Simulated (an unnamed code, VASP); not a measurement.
## Ga2S in VASP and in the unnamed code

```
CELL_PARAMETERS angstrom
4.92776 0.00000 0.00000
-2.46388 4.26756 0.00000
0.00000 0.00000 2.70753
ATOMIC_POSITIONS crystal
Ga 0.33333 0.66667 0.50000
Ga 0.66667 0.33333 0.50000
S 0.00000 0.00000 0.50000
```

Alike in both runs: functional PBE; k mesh 6 × 6 × 6; occupations gaussian, width 0.1 eV; no spin polarisation.

The unnamed code relaxed the structure, and its values are those at the end. VASP's run is a single point on that final structure, the one shown.

```csv
,VASP,unnamed code
version,VASP 6.6.1,unnamed code
potentials or method,"VASP PAW PBE potentials, release 64 (Ga_d, S)","scalar-relativistic, plane waves, PAW"
plane-wave cutoff (eV),520,420
valence electrons in the cell,32,32
```

```csv
,VASP,unnamed code,unnamed code less VASP
gap on the k mesh at the Fermi level (eV),none,none,-
pressure (GPa),0.1,0.1,-0.06
```

A gap of «none» marks a metal or a gap that the smearing closes. The functional is the same, so the differences come from potentials, cutoffs and numerics.

The k mesh is coarse, so the values compare programs but aren't converged.

Time and hardware:

- unnamed code: 4.7 s of wall time on 1 thread of an Intel Xeon Platinum 8488C (Sapphire Rapids), started by `dft run input.yaml --threads 1 --pin off --max-ram 2048MiB --backend cpu --events-out ev --progress --plain --runs-dir out`.

Each time is that of a single run on a host shared with other jobs, which can slow it. The unnamed code's time covers its whole relaxation, of 3 steps. The unnamed code was a development build.
